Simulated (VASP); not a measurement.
Crystal: Ru.

```xyz
2
Lattice="2.7059 0.0000 0.0000 -1.3530 2.3434 0.0000 0.0000 0.0000 4.2579" Properties=species:S:1:pos:R:3 pbc="T T T"
Ru    0.0000    1.5623    1.0645
Ru    1.3530    0.7811    3.1934
```

Base run:

* Program: VASP 6.6.1
* Functional: r2SCAN
* Potentials or basis: VASP PAW PBE potentials, release 64 (Ru_sv)
* Cutoff: 620 eV
* k mesh: 13 × 13 × 8
* Occupations: fermi-dirac, width 0.3 eV
* Spin: no spin polarisation

Its results: band gap on the k mesh zero (bands 16 and 17 overlap by 3.25 eV); pressure 2.4 GPa.

Question: The run is repeated on the same cell with these changes: occupations from fermi-dirac, width 0.3 eV to fermi-dirac, width 0.1 eV. What comes out?

Answer: Band gap on the k mesh zero (bands 16 and 17 overlap by 3.25 eV); pressure 0.1 GPa.

Caveats: the PAW data sets were made with another functional, which shifts forces and pressure a little; so wide a smearing shifts energies and pressures (at least some runs).

Time and hardware: of two timed runs behind this (r2SCAN single point; inputs of 2 atoms), the shorter took 78 s of wall time and the longer 3.7 min, on one MPI rank of AMD EPYC 7R13 (Zen 3) or Intel Xeon 6975P-C (Granite Rapids). The hosts were shared, so the times are rough.
